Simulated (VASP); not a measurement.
# Al15CdN16 (a cell with a defect) in VASP: a series of runs, part 2 of 3

VASP 6.6.1.

## (4) Single point, r2SCAN

Input file POSCAR:

```
Al15CdN16
1.0
    6.2595139128      0.0000000578      0.0000000000
   -3.1297570064      5.4208980350      0.0000000000
    0.0000000000      0.0000000000     10.0348065929
Al Cd N
15 1 16
Direct
    0.3339787934      0.1647951300      0.2486976802
    0.3345817141      0.1641294430      0.7536058309
    0.1661664254      0.3323771602      0.9959565325
    0.3350514456      0.6676790156      0.2478639575
    0.1716870898      0.8363676455      0.4970329030
    0.3343940109      0.6681573713      0.7543362310
    0.1648925711      0.8320892257      1.0010529810
    0.8310821110      0.1636992335      0.2478543119
    0.6625278575      0.3271075913      0.4970567204
    0.8306536843      0.1643907768      0.7542799632
    0.6665369163      0.3336087428      1.0010020641
    0.8335451384      0.6651356032      0.2510188484
    0.6653173071      0.8335387248      0.4979032964
    0.8334448658      0.6653083536      0.7476561319
    0.6668519803      0.8316903797      1.0005030882
    0.1611884074      0.3376687462      0.5059578161
    0.3441806863      0.1547498769      0.4319085391
    0.1676659762      0.3308732567      0.1865260757
    0.3342209307      0.1643858793      0.9428354441
    0.1676509851      0.3311795979      0.7215041967
    0.3521155838      0.7026261836      0.4305556401
    0.1644708610      0.8293108817      0.1874261380
    0.3341109423      0.6720784905      0.9434458225
    0.1688656195      0.8315974495      0.6897521141
    0.7962822025      0.1466990868      0.4305299479
    0.6693578481      0.3341977782      0.1873443127
    0.8264314504      0.1643759166      0.9433178738
    0.6671281944      0.3297246969      0.6897270907
    0.8326415854      0.6661179321      0.4405050577
    0.6697924460      0.8288444604      0.1867232136
    0.8318406481      0.6666600163      0.9375096082
    0.6671050938      0.8313848003      0.6911009359
```

Input file INCAR.step1:

```
  PREC = Accurate
  ENCUT = 520
  ISMEAR = -1
  SIGMA = 0.01
  LREAL = Auto
  LASPH = True
  NELM = 80
  NELECT = 138.0
  NBANDS = 90
  GGA = PE
  ALGO = Normal
  EDIFF = 1E-4
  LWAVE = True
  LCHARG = False
```

Input file INCAR.step2:

```
  PREC = Accurate
  ENCUT = 520
  EDIFF = 1E-6
  ISMEAR = -1
  SIGMA = 0.01
  LREAL = Auto
  LASPH = True
  NELM = 80
  ALGO = Normal
  ISIF = 2
  LWAVE = False
  LCHARG = False
  METAGGA = R2SCAN
  LMIXTAU = True
  NELECT = 138.0
  NBANDS = 90
  ISTART = 1
```

Input file KPOINTS:

```
Automatic mesh
0
Gamma
  1 1 1
  0.25 0.25 0.25
```

Command:

```
$ cat potpaw_PBE.64/Al/POTCAR potpaw_PBE.64/Cd/POTCAR potpaw_PBE.64/N/POTCAR > POTCAR
$ cp INCAR.step1 INCAR
$ mpirun -np 1 vasp_std > vasp.out
$ cp INCAR.step2 INCAR
$ mpirun -np 1 vasp_std > vasp.out
```

It took 17 min on 1 thread of Intel Xeon Platinum 8259CL at 2.50GHz (Skylake/Cascade Lake), shared host; peak memory 0.56 GiB.

Results (log left out):

* Free energy: -310.9878 eV
* Largest force: 0.490 eV/Å

Forces on the atoms (eV/Å):
```
Al   0.123 -0.075  0.061
Al   0.093 -0.054  0.038
Al  -0.115  0.065  0.015
Al   0.111 -0.021  0.063
Al  -0.040  0.170 -0.085
Al   0.106 -0.135  0.045
Al  -0.091  0.084  0.013
Al   0.068 -0.091  0.060
Al  -0.170 -0.051 -0.088
Al   0.168 -0.044  0.042
Al  -0.125  0.042  0.012
Al   0.095 -0.056 -0.011
Al  -0.152  0.078 -0.019
Al   0.125 -0.083  0.025
Al  -0.124  0.072  0.032
Cd   0.061 -0.031 -0.019
N    0.423 -0.248  0.008
N   -0.188  0.118  0.026
N    0.200 -0.118  0.037
N   -0.225  0.126  0.102
N   -0.094 -0.092 -0.066
N   -0.174  0.113 -0.044
N    0.188 -0.109 -0.059
N   -0.163  0.092  0.059
N    0.027  0.128 -0.061
N   -0.179  0.095 -0.034
N    0.197 -0.105 -0.042
N   -0.166  0.109  0.063
N    0.162 -0.091 -0.021
N   -0.157  0.095 -0.043
N    0.177 -0.097 -0.003
N   -0.161  0.111 -0.106
```

Levels at points of the mesh, in eV from the Fermi level:
| k point | band 66 | band 67 | band 68 | band 69 | band 70 | band 71 | band 72 | band 73 |
| --- | --- | --- | --- | --- | --- | --- | --- | --- |
| (0.25, 0.25, 0.25) | -1.60 | -1.20 | -0.63 | -0.32 | 5.09 | 5.40 | 5.66 | 5.76 |

Caveat: the k points lie up to 0.58 Å⁻¹ apart; the cell carries a net charge on a neutralising background, which shifts energy and pressure; the cell is charged against a uniform background, so pressure and absolute levels hang on convention; the PAW data sets were made with another functional, which shifts forces and pressure a little.

## (5) Single point, r2SCAN

Input file POSCAR:

```
Al15CdN16
1.0
    6.2595139128      0.0000000578      0.0000000000
   -3.1297570064      5.4208980350      0.0000000000
    0.0000000000      0.0000000000     10.0348065929
Al Cd N
15 1 16
Direct
    0.3355182113      0.1621615939      0.2444304888
    0.3343471824      0.1621384222      0.7534596487
    0.1636024066      0.3323923282      1.0001439504
    0.3390916439      0.6685247006      0.2444572899
    0.1660482158      0.8324239731      0.5020025635
    0.3367384014      0.6738507557      0.7549182463
    0.1617474123      0.8291543653      0.9997085713
    0.8269900161      0.1575764700      0.2452311114
    0.6673693482      0.3331644737      0.5023964258
    0.8230562263      0.1602880284      0.7551385250
    0.6652239513      0.3338694573      1.0003132863
    0.8343377301      0.6627954615      0.2498311131
    0.6709249883      0.8278019854      0.5039473130
    0.8325430387      0.6641010410      0.7514825160
    0.6667958981      0.8290763685      0.9998975744
    0.1601505708      0.3394452668      0.4969396857
    0.3478074521      0.1534030331      0.4318519098
    0.1664997638      0.3289423084      0.1920888652
    0.3287755018      0.1653179329      0.9425964056
    0.1639415363      0.3330472701      0.7136251929
    0.3610942566      0.7090925730      0.4326958122
    0.1668032374      0.8282211936      0.1878478586
    0.3316255031      0.6677697816      0.9430531674
    0.1672699124      0.8316465605      0.6908041394
    0.7888575178      0.1368778572      0.4331317337
    0.6693178173      0.3310535159      0.1881408306
    0.8279078749      0.1648754163      0.9437680309
    0.6655813815      0.3298461675      0.6910957442
    0.8353150488      0.6639867289      0.4406883136
    0.6704918860      0.8258600713      0.1869593141
    0.8305945190      0.6647453329      0.9392094270
    0.6671157723      0.8298324654      0.6927222438
```

Input file INCAR.step1:

```
SYSTEM = Al15CdN16
  ALGO = Normal
  EDIFF = 1E-4
  ENCUT = 520
  GGA = PE
  ISMEAR = -1
  LASPH = .True.
  LCHARG = .False.
  LREAL = Auto
  LWAVE = .True.
  NBANDS = 90
  NELECT = 136.0
  NELM = 100
  PREC = Accurate
  SIGMA = 0.01
```

Input file INCAR.step2:

```
SYSTEM = Al15CdN16
  ALGO = Normal
  EDIFF = 1E-6
  ENCUT = 520
  ISIF = 2
  ISMEAR = -1
  ISTART = 1
  LASPH = .True.
  LCHARG = .False.
  LMIXTAU = .True.
  LREAL = Auto
  LWAVE = .False.
  METAGGA = R2SCAN
  NBANDS = 90
  NELECT = 136.0
  NELM = 100
  PREC = Accurate
  SIGMA = 0.01
```

KPOINTS is that of step 4.

Potentials or basis: VASP PAW PBE potentials, release 64 (Al, Cd, N).

Command:

```
$ cat potpaw_PBE.64/Al/POTCAR potpaw_PBE.64/Cd/POTCAR potpaw_PBE.64/N/POTCAR > POTCAR
$ cp INCAR.step1 INCAR
$ mpirun -np 1 vasp_std > vasp.out
$ cp INCAR.step2 INCAR
$ mpirun -np 1 vasp_std > vasp.out
```

OUTCAR:

```text
SYSTEM = Al15CdN16
   EDIFF = 1E-6
   ENCUT = 520
   ISIF = 2
   ISMEAR = -1
   ISTART = 1
   LASPH = .True.
   LREAL = Auto
   METAGGA = R2SCAN
   NELECT = 136.0
   NELM = 100
   PREC = Accurate

 ion  position               nearest neighbor table
   1  0.336  0.162  0.244-  17 1.88  18 1.89  26 1.90  22 1.90  11 3.03   7 3.05   3 3.07   8 3.09
                             4 3.10  12 3.13  12 3.13   5 3.14   9 3.15   4 3.16   8 3.17  16 3.17
   2  0.334  0.162  0.753-  20 1.89  19 1.90  24 1.90  28 1.90  11 3.06   7 3.06   6 3.06  10 3.06
[... 783 lines left out ...]
  Total      -10.2474349    -10.6632170     -3.9769100     -0.6411644      0.0921708     -0.1932303
  in kB      -48.2175229    -50.1739132    -18.7126583     -3.0168878      0.4336936     -0.9092117
  external PRESSURE =     -39.0346982 kB  Pullay stress =       0.0000000 kB

 VOLUME and BASIS-vectors are now :
 -----------------------------------------------------------------------------
  energy-cutoff  :      520.00
  volume of cell :      340.50
      direct lattice vectors                 reciprocal lattice vectors
     6.259513913  0.000000058  0.000000000     0.159756813  0.092235641  0.000000000
    -3.129757006  5.420898035  0.000000000    -0.000000002  0.184471279  0.000000000
     0.000000000  0.000000000 10.034806593     0.000000000  0.000000000  0.099653141

 POSITION                                       TOTAL-FORCE (eV/Angst)
 -----------------------------------------------------------------------------------
      1.59265      0.87906      2.45281         0.162072     -0.129269      0.035538
      1.58540      0.87894      7.56082         0.082947     -0.026404      0.080736
     -0.01624      1.80186      0.00144        -0.101154      0.012618     -0.029749
      0.03023      3.62400      2.45308        -0.038851      0.030469     -0.079089
     -1.56590      4.51249      5.03750         0.022528      0.365452     -0.058892
     -0.00117      3.65288      7.57546         0.053102     -0.112579      0.072439
[... 24 lines left out ...]
      3.11863      3.60352      9.42478         0.175655     -0.095893     -0.055701
      1.57865      4.49844      6.95133        -0.166765      0.112426     -0.169259
 -----------------------------------------------------------------------------------
    total drift:                                0.006390     -0.004169     -0.027166

  FREE ENERGIE OF THE ION-ELECTRON SYSTEM (eV)
  ---------------------------------------------------
  free  energy   TOTEN  =      -322.5534534903 eV

  energy  without entropy=     -322.5436184194  energy(sigma->0) =     -322.54853595
```

OSZICAR.step1:

```text
N       E                     dE             d eps       ncg     rms          rms(c)
DAV:   1     0.637007354685E+03    0.63701E+03   -0.64260E+04  1080   0.138E+03
DAV:   2    -0.207644387716E+03   -0.84465E+03   -0.81685E+03  1332   0.292E+02
DAV:   3    -0.272548223338E+03   -0.64904E+02   -0.64363E+02  1296   0.849E+01
[... 11 lines left out ...]
DAV:  15    -0.237410714008E+03   -0.12313E-02   -0.53445E-02  1424   0.318E-01    0.820E-01
DAV:  16    -0.237410908027E+03   -0.19402E-03   -0.21952E-03  1280   0.146E-01    0.840E-01
DAV:  17    -0.237409007362E+03    0.19007E-02   -0.88304E-03   976   0.116E-01    0.405E-01
DAV:  18    -0.237408684449E+03    0.32291E-03   -0.11090E-02  1264   0.142E-01    0.269E-01
DAV:  19    -0.237408598387E+03    0.86062E-04   -0.90817E-04  1056   0.706E-02
   1 F= -.23740860E+03 E0= -.23740375E+03  d E =-.969609E-02
```

Wall time 30 min (1 thread of Intel Xeon Platinum 8259CL at 2.50GHz (Skylake/Cascade Lake), shared host); peak memory 0.56 GiB.

What came out:

```
Free energy   : -322.5535 eV
Largest force : 0.525 eV/Å
```

Forces in eV/Å, atoms in the order of the input:
```
Al   0.162 -0.129  0.036
Al   0.083 -0.026  0.081
Al  -0.101  0.013 -0.030
Al  -0.039  0.030 -0.079
Al   0.023  0.365 -0.059
Al   0.053 -0.113  0.072
Al  -0.143  0.124  0.110
Al   0.042 -0.021 -0.190
Al  -0.332 -0.157 -0.038
Al   0.132  0.004  0.127
Al  -0.094  0.052  0.019
Al   0.219 -0.069 -0.130
Al   0.115 -0.144  0.275
Al   0.148 -0.072  0.090
Al  -0.082  0.094 -0.019
Cd   0.253 -0.198  0.134
N    0.389 -0.320  0.148
N   -0.204  0.156  0.093
N    0.248 -0.063 -0.009
N   -0.069  0.012  0.023
N   -0.289  0.044 -0.177
N   -0.190  0.045  0.027
N    0.182 -0.136 -0.016
N   -0.149  0.069 -0.024
N   -0.154  0.315 -0.167
N   -0.182  0.091  0.005
N    0.208 -0.119 -0.113
N   -0.156  0.082 -0.042
N    0.132 -0.089  0.016
N   -0.211  0.143  0.062
N    0.176 -0.096 -0.056
N   -0.167  0.112 -0.169
```

Caveat: the k points lie up to 0.58 Å⁻¹ apart; the cell carries a net charge on a neutralising background, which shifts energy and pressure; the cell is charged against a uniform background, so pressure and absolute levels hang on convention; the PAW data sets were made with another functional, which shifts forces and pressure a little.

(Part 2 of 3 ends here.)
